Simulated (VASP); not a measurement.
The system is TiH4.

```
CELL_PARAMETERS angstrom
2.72601 -3.26915 0.00000
2.72601 3.26915 0.00000
0.00000 0.00000 2.48403
ATOMIC_POSITIONS crystal
Ti 0.50000 0.50000 0.50000
H 0.73274 0.26726 0.50000
H 0.28356 0.28356 0.00000
H 0.71644 0.71644 0.00000
H 0.26726 0.73274 0.50000
```

The cell was generated, and may not be a known phase.

| Property | Result |
| --- | --- |
| Program | VASP 6.6.1 |
| Task | relaxation of cell and atoms |
| Functional | PBE |
| Potentials or basis | VASP PAW PBE potentials, release 64 (Ti_sv, H) |
| Cutoff | 600 eV |
| k mesh | 4 × 4 × 8 |
| Occupations | gaussian, width 0.1 eV |
| Spin | no spin polarisation |

At the start: pressure 27.4 GPa; volume 8.85 Å³/atom.

Question: How do energy, volume and symmetry change on relaxing?

Answer: Over 24 steps the energy falls by 780.8 meV/atom and the volume is 6.77 Å³/atom (-23.5 %); space group Cmmm (No. 65, to 0.1 Å) before and after.

The path:
```csv
step,energy change (eV),largest force (eV/Å),pressure (GPa),volume (Å³)
1,0.0000,3.7041,27.43,44.27
2,-1.3151,0.4966,-1.60,54.63
3,-1.3371,0.2029,0.94,53.15
4,-1.4446,0.3148,-0.72,53.99
5,-1.5458,0.6543,-4.47,56.16
6,-1.5512,0.6066,-3.82,55.72
7,-1.6324,0.5402,-4.19,55.15
8,-1.8306,0.8029,-5.57,53.20
9,-2.1068,1.4710,-9.06,48.33
10,-2.2626,1.4644,-9.82,46.89
11,-2.7903,1.4230,-11.05,42.56
12,-3.8038,0.5180,-0.80,33.91
13,-3.5636,1.4460,13.43,31.21
14,-3.8103,0.4174,0.72,33.51
15,-3.8074,0.3332,1.94,33.21
16,-3.8330,0.1472,2.53,33.07
17,-3.8384,0.0319,3.05,32.95
18,-3.8689,0.1598,0.98,33.43
19,-3.8812,0.4067,-1.77,34.15
20,-3.8819,0.3655,-1.30,34.01
21,-3.8967,0.1738,-0.74,33.97
22,-3.9015,0.1102,-0.12,33.93
23,-3.9035,0.0466,0.05,33.90
24,-3.9041,0.0287,0.32,33.85
```

Final structure:
```
CELL_PARAMETERS angstrom
1.56555 -2.85655 0.00000
1.56555 2.85655 0.00000
0.00000 0.00000 3.78474
ATOMIC_POSITIONS crystal
Ti 0.50000 0.50000 0.50000
H 0.82981 0.17019 0.50000
H 0.35439 0.35439 0.00000
H 0.64561 0.64561 0.00000
H 0.17019 0.82981 0.50000
```

Caveat: the k points lie up to 0.57 Å⁻¹ apart in the final cell, too coarse for converged energies and pressures of a metal; the volume moved by over 15 % at a fixed basis, so the end points are rough.

The PBE cell relaxation behind this (5 atoms in its input) took 2.3 min of wall time on one MPI rank of Intel Xeon 6975P-C (Granite Rapids). Command: `mpirun -np 1 vasp_std > vasp.out`. The host was shared with other jobs, which can slow a run.
